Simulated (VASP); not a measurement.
# Hf2N (P1) in VASP: a series of runs

Hf2N is run at these levels: PBEsol; tasks: single point.

Program: VASP 6.6.1. These are calculated values, not measurements. Logs are shortened: lines on timing, memory, paths and dates and some standing lists are left out, and cuts for length are marked.

**1. The cell of the first run**

The typed cell holds 6 atoms: a = 5.370 Å, b = 5.341 Å, c = 3.280 Å, α = 90.47°, β = 90.22°, γ = 88.55°.

**2. Single point, PBEsol**

Contents of INCAR:

```
PREC = Accurate ; ENCUT = 520
EDIFF = 1E-7 ; ISMEAR = 0
SIGMA = 0.1 ; LREAL = F
LASPH = T ; NELM = 80
ALGO = Normal ; ISIF = 2
LWAVE = F ; LCHARG = F
GGA = PS ; NBANDS = 34
```

Contents of KPOINTS:

```
regular mesh
0
Gamma
  1 1 1
```

Contents of POSCAR:

```
Hf2N
1.0
    5.3693977654      0.0676091837     -0.0100803791
    0.0676091837      5.3410076941     -0.0219378807
   -0.0061511044     -0.0133866191      3.2797232594
Hf N
4 2
Direct
    0.3051421287      0.3155232424      0.0022894410
    0.7149827838      0.7047324257     -0.0067798012
    0.7914297399      0.2086445349      0.4845145773
    0.2056250317      0.8024808480      0.5019572923
    0.0025836130      0.0049123148     -0.0173675411
    0.5018637063      0.5025965176      0.5211968231
```

Potentials or basis: VASP PAW PBE potentials, release 64 (Hf_pv, N).

Started as:

```sh
$ cat potpaw_PBE.64/Hf_pv/POTCAR potpaw_PBE.64/N/POTCAR > POTCAR
$ mpirun -np 1 vasp_gam > vasp.out
```

OUTCAR:

```text
PREC = Accurate
   ENCUT = 520
   EDIFF = 1E-7
   ISMEAR = 0
   LREAL = F
   LASPH = T
   NELM = 80
   ISIF = 2
   GGA = PS

 ion  position               nearest neighbor table
   1  0.305  0.316  0.002-   6 2.17   6 2.24   5 2.35   2 3.07   3 3.09   4 3.10   4 3.12   3 3.16
                             4 3.24   3 3.25   4 3.26   3 3.29   2 3.75
   2  0.715  0.705  0.993-   6 2.21   5 2.25   6 2.36   1 3.07   3 3.13   3 3.14   4 3.15   3 3.16
                             4 3.17   4 3.20   3 3.21   4 3.24   1 3.75
   3  0.791  0.209  0.485-   6 2.18   5 2.26   5 2.26   4 3.07   1 3.09   2 3.13   2 3.14   1 3.16
                             2 3.16   2 3.21   1 3.25   1 3.29   4 3.87
   4  0.206  0.802  0.502-   5 2.18   6 2.23   5 2.28   3 3.07   1 3.10   1 3.12   2 3.15   2 3.17
                             2 3.20   1 3.24   2 3.24   1 3.26   3 3.87
   5  0.003  0.005  0.983-   4 2.18   2 2.25   3 2.26   3 2.26   4 2.28   1 2.35
   6  0.502  0.503  0.521-   1 2.17   3 2.18   2 2.21   4 2.23   1 2.24   2 2.36

  LATTYP: Found a triclinic cell.
 ALAT       =     5.3414806431
 B/A-ratio  =     1.0053079328
 C/A-ratio  =     0.6140163311
 COS(alpha) =     0.0038039186
 COS(beta)  =     0.0082120039
 COS(gamma) =     0.0252535122

  Lattice vectors:

 A1 = (   0.0676091837,   5.3410076941,  -0.0219378807)
 A2 = (   5.3693977654,   0.0676091837,  -0.0100803791)
 A3 = (   0.0061511044,   0.0133866191,  -3.2797232594)

Analysis of symmetry for initial positions (statically):
=====================================================================
 Subroutine PRICEL returns:
 Original cell was already a primitive cell.

 Routine SETGRP: Setting up the symmetry group for a
 triclinic supercell.

 Subroutine GETGRP returns: Found  1 space group operations
 (whereof  1 operations were pure point group operations)
 out of a pool of  2 trial point group operations.

The static configuration has the point symmetry C_1 .

Analysis of symmetry for dynamics (positions and initial velocities):
=====================================================================
 Subroutine PRICEL returns:
 Original cell was already a primitive cell.

 Routine SETGRP: Setting up the symmetry group for a
 triclinic supercell.

 Subroutine GETGRP returns: Found  1 space group operations
 (whereof  1 operations were pure point group operations)
 out of a pool of  2 trial point group operations.

The dynamic configuration has the point symmetry C_1 .

[... 82 lines left out ...]
   EDIFF  = 0.1E-06   stopping-criterion for ELM
   LREAL  =      F    real-space projection
   EDIFFG = 0.1E-05   stopping-criterion for IOM
   NSW    =      0    number of steps for IOM
   IBRION =     -1    ionic relax: 0-MD 1-quasi-New 2-CG
   NFREE  =      0    steps in history (QN), initial steepest desc. (CG)
   ISIF   =      2    stress and relaxation
   ISYM   =      2    0-nonsym 1-usesym 2-fastsym
   POTIM  = 0.5000    time-step for ionic-motion
   TEBEG  =    0.0;   TEEND  =   0.0 temperature during run
   PSTRESS=    0.0 pullay stress
   NELECT =      50.0000    total number of electrons
   NUPDOWN=      -1.0000    fix difference up-down
   EMIN   =  10.00;   EMAX   =-10.00  energy-range for DOS
   EFERMI =   0.00;   METHOD = LEGACY
   ISMEAR =     0;   SIGMA  =   0.10  broadening in eV -4-tet -1-fermi 0-gaus
   EFERMI_NEDOS =   21; number of points for ismear=-14 and -15
   IALGO  =     38    algorithm
   IMIX   =      4    mixing-type and parameters
     AMIX     =   0.40;   BMIX     =  1.00
     AMIX_MAG =   1.60;   BMIX_MAG =  1.00
  volume/ion in A,a.u.               =      15.67       105.77
  Fermi-wavevector in a.u.,A,eV,Ry     =   1.326260  2.506269 23.932197  1.758967
  Thomas-Fermi vector in A             =   2.455660
   LORBIT       =      0    0 simple, 1 ext, 2 COOP (PROOUT), +10 PAW based schemes
   GGA     = PS    functional components
   LHFCALC =     F    Hartree Fock is set to
   AEXX    =    0.0000 exact exchange contribution
   IVDW    =     0    specifies the selected vdW correction
   LEPSILON=     F    determine dielectric tensor
   LRPA    =     F    only Hartree local field effects (RPA)
 non-spin polarized calculation
 Gauss-broadening in eV      SIGMA  =   0.10
  energy-cutoff  :      520.00
  volume of cell :       94.04
 maximum number of plane-waves:      1259
 NGX is ok and might be reduce to    40
   NGX = 19   NGY = 19   NGZ = 13

 number of electron      50.0000003 magnetization

 Free energy of the ion-electron system (eV)
  ---------------------------------------------------
  ext. energy  EPLUGINS =         0.00000000
  ---------------------------------------------------
  free energy    TOTEN  =       -63.18934702 eV

  energy without entropy =      -63.06770179  energy(sigma->0) =      -63.12852441

 E-fermi :   6.6728     XC(G=0): -11.9407

 val. band max:        6.6490466000   @ k =   0.0000   0.0000   0.0000
 cond. band min:       6.7029018176   @ k =   0.0000   0.0000   0.0000
 fundamental gap:      0.0538552175
 Fermi energy:         6.6727598501

 k-point     1 :       0.0000    0.0000    0.0000
  band No.  band energies     occupation
      1     -25.4895      2.00000
      2     -25.0088      2.00000
      3     -24.9293      2.00000
      4     -24.8753      2.00000
      5     -24.8253      2.00000
      6     -24.6520      2.00000
[... 26 lines left out ...]
     33       8.9044      0.00000
     34       9.0136      0.00000

------------------------ aborting loop because EDIFF is reached ----------------------------------------

  FORCE on cell =-STRESS in cart. coord.  units (eV):
  Direction    XX          YY          ZZ          XY          YZ          ZX
  --------------------------------------------------------------------------------------
  -------------------------------------------------------------------------------------
  Total        7.3226078     -4.0570212      2.2597944      0.1339499     -0.3893337     -0.4359726
  in kB      124.7579797    -69.1209715     38.5009541      2.2821541     -6.6332222     -7.4278261
  external PRESSURE =      31.3793208 kB  Pullay stress =       0.0000000 kB

 VOLUME and BASIS-vectors are now :
 -----------------------------------------------------------------------------
  energy-cutoff  :      520.00
  volume of cell :       94.04
      direct lattice vectors                 reciprocal lattice vectors
     5.369397765  0.067609184 -0.010080379     0.186270936 -0.002356517  0.000339732
     0.067609184  5.341007694 -0.021937881    -0.002356517  0.187263537  0.000759921
    -0.006151104 -0.013386619  3.279723259     0.000556750  0.001245352  0.304909901

 POSITION                                       TOTAL-FORCE (eV/Angst)
 -----------------------------------------------------------------------------------
      1.65975      1.70581     -0.00249        -0.804580      0.812139      0.533979
      3.88056      3.79902      3.23482         0.731753      0.672935     -0.071342
      4.26063      1.16139      1.57652        -0.833189      0.171782     -0.206814
      1.15525      4.29324      1.62660         0.346226      0.851154      0.526163
      0.00816      0.01326      3.22263         1.858420     -0.412599      0.405876
      2.72548      2.71133      1.69330        -1.298630     -2.095411     -1.187862
 -----------------------------------------------------------------------------------
    total drift:                               -0.000189      0.000200     -0.000212

  FREE ENERGIE OF THE ION-ELECTRON SYSTEM (eV)
  ---------------------------------------------------
  free  energy   TOTEN  =       -63.1893470245 eV

  energy  without entropy=      -63.0677017873  energy(sigma->0) =      -63.12852441
```

OSZICAR:

```text
N       E                     dE             d eps       ncg     rms          rms(c)
DAV:   1     0.350143790507E+03    0.35014E+03   -0.33710E+04    76   0.152E+03
DAV:   2    -0.403913271871E+02   -0.39054E+03   -0.36646E+03    94   0.387E+02
DAV:   3    -0.718967719549E+02   -0.31505E+02   -0.30629E+02    80   0.818E+01
[... 13 lines left out ...]
DAV:  17    -0.631893474710E+02    0.58701E-05   -0.79782E-05    78   0.401E-02    0.281E-02
DAV:  18    -0.631893473433E+02    0.12778E-06   -0.11174E-05    78   0.132E-02    0.156E-02
DAV:  19    -0.631893471294E+02    0.21383E-06   -0.59086E-06    78   0.851E-03    0.618E-03
DAV:  20    -0.631893469895E+02    0.13988E-06   -0.14252E-06    60   0.401E-03    0.233E-03
DAV:  21    -0.631893470245E+02   -0.34920E-07   -0.52919E-08    34   0.133E-03
   1 F= -.63189347E+02 E0= -.63128524E+02  d E =-.121645E+00
```

stdout:

```text
POSCAR found type information on POSCAR HfN
 POSCAR found :  2 types and       6 ions
 scaLAPACK will be used
 -----------------------------------------------------------------------------
|                                                                             |
|                                                                             |
|     You enforced a specific xc type in the INCAR file but a different       |
|     I HOPE YOU KNOW WHAT YOU ARE DOING!                                     |
|                                                                             |
 -----------------------------------------------------------------------------

 LDA part: xc-table for (Slater+PW92), standard interpolation
 POSCAR, INCAR and KPOINTS ok, starting setup
 FFT: planning ... GRIDC
 FFT: planning ... GRID_SOFT
 FFT: planning ... GRID
 WAVECAR not read
 entering main loop
```

It took 16 s on 1 thread of AMD EPYC 7R43 (Zen 3), shared host; peak memory 0.14 GiB.

What came out:

* Free energy: -63.1893 eV
* Pressure: 3.1 GPa
* Largest force: 2.736 eV/Å
* Band gap on the k mesh: 0.05 eV

Forces on the atoms (eV/Å):
```
Hf  -0.805  0.812  0.534
Hf   0.732  0.673 -0.071
Hf  -0.833  0.172 -0.207
Hf   0.346  0.851  0.526
N    1.858 -0.413  0.406
N   -1.299 -2.095 -1.188
```

Caveat: the k points lie up to 1.92 Å⁻¹ apart; the PAW data sets were made with another functional, which shifts forces and pressure a little; spin-orbit coupling is left out, which moves the levels of the heavy elements. A k mesh can miss the band edges.

**3. Single point, PBEsol**

Contents of INCAR:

```
  PREC = Accurate
  ENCUT = 520
  EDIFF = 1E-6
  ISMEAR = 0
  SIGMA = 0.1
  LREAL = F
  LASPH = T
  NELM = 60
  ALGO = Normal
  ISIF = 2
  LWAVE = F
  LCHARG = F
  GGA = PS
  NBANDS = 34
```

Contents of KPOINTS:

```
regular mesh
0
Gamma
  1 1 2
```

POSCAR is that of step 2.

Potentials or basis: VASP PAW PBE potentials, release 64 (Hf_pv, N).

Started as:

```sh
$ cat potpaw_PBE.64/Hf_pv/POTCAR potpaw_PBE.64/N/POTCAR > POTCAR
$ mpirun -np 1 vasp_std > vasp.out
```

It took 20 s on 1 thread of AMD EPYC 7R43 (Zen 3), shared host; peak memory 0.15 GiB.

Results (log left out):

```
Free energy            : -67.0197 eV
Pressure               : -4.5 GPa
Largest force          : 1.868 eV/Å
Band gap on the k mesh : zero (band 25 reaches 6.55 eV, above the bottom of band 26 at 4.56 eV)
```

Forces on the atoms (eV/Å):
```
Hf  -0.209  0.042  0.410
Hf  -0.752 -0.394  0.237
Hf   1.167 -1.428  0.297
Hf  -0.857  1.491 -0.020
N    1.207  0.339  0.233
N   -0.556 -0.050 -1.157
```

Stress tensor (GPa, compression positive):
```
  1.35  -3.31  -0.19
 -3.31  -0.75   0.81
 -0.19   0.81 -14.04
```

Levels at points of the mesh, in eV from the Fermi level:
| k point | band 22 | band 23 | band 24 | band 25 | band 26 | band 27 | band 28 | band 29 |
| --- | --- | --- | --- | --- | --- | --- | --- | --- |
| (0.00, 0.00, 0.00) | -3.04 | -0.97 | -0.05 | 0.06 | 0.12 | 0.22 | 0.41 | 0.71 |
| (0.00, 0.00, 0.50) | -2.33 | -2.26 | -2.12 | -2.11 | -1.94 | 1.17 | 1.36 | 2.69 |

Caveat: the k points lie up to 1.18 Å⁻¹ apart; the PAW data sets were made with another functional, which shifts forces and pressure a little; spin-orbit coupling is left out, which moves the levels of the heavy elements.

**4. Single point, PBEsol**

Contents of INCAR:

```
SYSTEM = Hf2N
ALGO = Normal
EDIFF = 1E-6
ENCUT = 520
GGA = PS
ISIF = 2
ISMEAR = 0
LASPH = .TRUE.
LCHARG = .TRUE.
LELF = .TRUE.
LREAL = .FALSE.
LVHAR = .TRUE.
LWAVE = .FALSE.
NBANDS = 34
NELM = 100
PREC = Accurate
SIGMA = 0.1
```

Contents of KPOINTS:

```
k-points
0
G
  2 2 4
  0 0 0
```

POSCAR is that of step 3.

Started as:

```sh
$ cat potpaw_PBE.64/Hf_pv/POTCAR potpaw_PBE.64/N/POTCAR > POTCAR
$ mpirun -np 1 vasp_std > vasp.out
```

It took 56 s on 1 thread of AMD EPYC 7R43 (Zen 3), shared host; peak memory 0.16 GiB.

The run converged. Its results:

* Free energy: -67.3399 eV
* Pressure: -7.4 GPa
* Largest force: 1.407 eV/Å
* Band gap on the k mesh: zero (band 25 reaches 6.90 eV, above the bottom of band 26 at 4.51 eV)

Forces in eV/Å, atoms in the order of the input:
```
Hf  -1.058 -0.911  0.173
Hf   0.215  0.437  0.304
Hf   0.591 -0.484  0.339
Hf   0.096  0.226 -0.229
N    0.247  0.408  0.538
N   -0.091  0.325 -1.124
```

Stress tensor (GPa, compression positive):
```
-8.34 -2.95  0.27
-2.95 -6.04  0.99
 0.27  0.99 -7.77
```

Levels at points of the mesh, in eV from the Fermi level:
```csv
k point,band 22,band 23,band 24,band 25,band 26,band 27,band 28,band 29
"(0.00, 0.00, 0.00)",-2.03,-0.19,0.83,0.99,1.04,1.17,1.41,1.67
"(0.50, 0.00, 0.00)",-2.29,-1.15,-0.91,1.30,1.48,1.70,1.78,1.86
"(0.00, 0.50, 0.00)",-2.34,-1.10,-0.88,1.26,1.39,1.77,1.84,1.95
"(0.50, 0.50, 0.00)",-1.71,-1.37,-1.29,1.05,1.16,1.27,1.52,1.62
"(0.00, 0.00, 0.50)",-1.45,-1.32,-1.26,-1.18,-1.08,2.07,2.27,3.61
"(0.50, 0.00, 0.50)",-1.75,-1.20,-1.14,-0.99,-0.78,1.59,1.76,3.37
"(0.00, 0.50, 0.50)",-1.89,-1.27,-1.15,-0.94,-0.83,1.74,1.91,3.70
"(0.50, 0.50, 0.50)",-1.52,-0.77,-0.73,-0.61,-0.59,1.09,1.21,2.69
```

Caveat: the k points lie up to 0.59 Å⁻¹ apart; the PAW data sets were made with another functional, which shifts forces and pressure a little; spin-orbit coupling is left out, which moves the levels of the heavy elements.

**5. Single point, PBEsol**

Contents of INCAR:

```
SYSTEM = Hf2N
ALGO = Normal
EDIFF = 1E-6
ENCUT = 520
GGA = PS
ISIF = 2
ISMEAR = 0
LASPH = .True.
LCHARG = .False.
LREAL = .False.
LWAVE = .False.
NBANDS = 34
NELM = 100
PREC = Accurate
SIGMA = 0.1
```

Contents of KPOINTS:

```
k-points
0
Gamma
  4 4 6
  0 0 0
```

POSCAR is that of step 4.

Started as:

```sh
$ cat potpaw_PBE.64/Hf_pv/POTCAR potpaw_PBE.64/N/POTCAR > POTCAR
$ mpirun -np 1 vasp_std > vasp.out
```

Run time: 2.6 min. Hardware: 1 thread of AMD EPYC 7R43 (Zen 3), shared host; peak memory 0.23 GiB.

It converged, with:

| Property | Result |
| --- | --- |
| Free energy | -67.2358 eV |
| Pressure | -7.2 GPa |
| Largest force | 1.409 eV/Å |
| Band gap on the k mesh | zero (band 25 reaches 6.90 eV, above the bottom of band 26 at 4.50 eV) |

Forces in eV/Å, atoms in the order of the input:
```
Hf  -0.955 -1.028  0.128
Hf  -0.159  0.341  0.325
Hf   0.663 -0.384  0.365
Hf   0.273  0.341 -0.235
N    0.160  0.301  0.520
N    0.018  0.429 -1.102
```

Stress tensor (GPa, compression positive):
```
-7.23 -3.32  0.20
-3.32 -5.28  1.03
 0.20  1.03 -9.14
```

Levels at points of the mesh, in eV from the Fermi level:
| k point | band 22 | band 23 | band 24 | band 25 | band 26 | band 27 | band 28 | band 29 |
| --- | --- | --- | --- | --- | --- | --- | --- | --- |
| (0.00, 0.00, 0.00) | -1.96 | -0.15 | 0.88 | 1.04 | 1.09 | 1.23 | 1.48 | 1.73 |
| (0.50, 0.00, 0.00) | -2.24 | -1.09 | -0.84 | 1.36 | 1.54 | 1.75 | 1.83 | 1.91 |
| (0.00, 0.50, 0.00) | -2.28 | -1.04 | -0.82 | 1.31 | 1.45 | 1.81 | 1.90 | 2.00 |
| (0.50, 0.50, 0.00) | -1.66 | -1.31 | -1.22 | 1.11 | 1.22 | 1.33 | 1.58 | 1.67 |
| (0.00, 0.00, 0.50) | -1.40 | -1.25 | -1.20 | -1.13 | -1.04 | 2.12 | 2.33 | 3.66 |
| (0.50, 0.00, 0.50) | -1.70 | -1.15 | -1.08 | -0.95 | -0.73 | 1.64 | 1.82 | 3.42 |
| (0.00, 0.50, 0.50) | -1.85 | -1.21 | -1.09 | -0.89 | -0.79 | 1.80 | 1.97 | 3.75 |
| (0.50, 0.50, 0.50) | -1.47 | -0.72 | -0.67 | -0.55 | -0.53 | 1.14 | 1.27 | 2.73 |

Caveat: the PAW data sets were made with another functional, which shifts forces and pressure a little; spin-orbit coupling is left out, which moves the levels of the heavy elements.

**6. The runs side by side**

| k mesh | gap on the mesh (eV) | pressure (GPa) | largest force (eV/Å) |
| --- | --- | --- | --- |
| 1 × 1 × 1 | 0.05 | 3.1 | 2.74 |
| 1 × 1 × 2 | none | -4.5 | 1.87 |
| 2 × 2 × 4 | none | -7.4 | 1.41 |
| 4 × 4 × 6 | none | -7.2 | 1.41 |

Alike in all rows: task single point; level PBEsol; potentials or basis VASP PAW PBE potentials, release 64 (Hf_pv, N); no spin polarisation; cell as given; cutoff (eV) 520; smearing gaussian 0.1 eV.

Caveats: some runs use coarse meshes; the PAW data sets were made with another functional, which shifts forces and pressure a little; spin-orbit coupling is left out, which moves the levels of the heavy elements.

Total energies depend on the potentials used, so only differences within one code and one set of settings carry meaning.
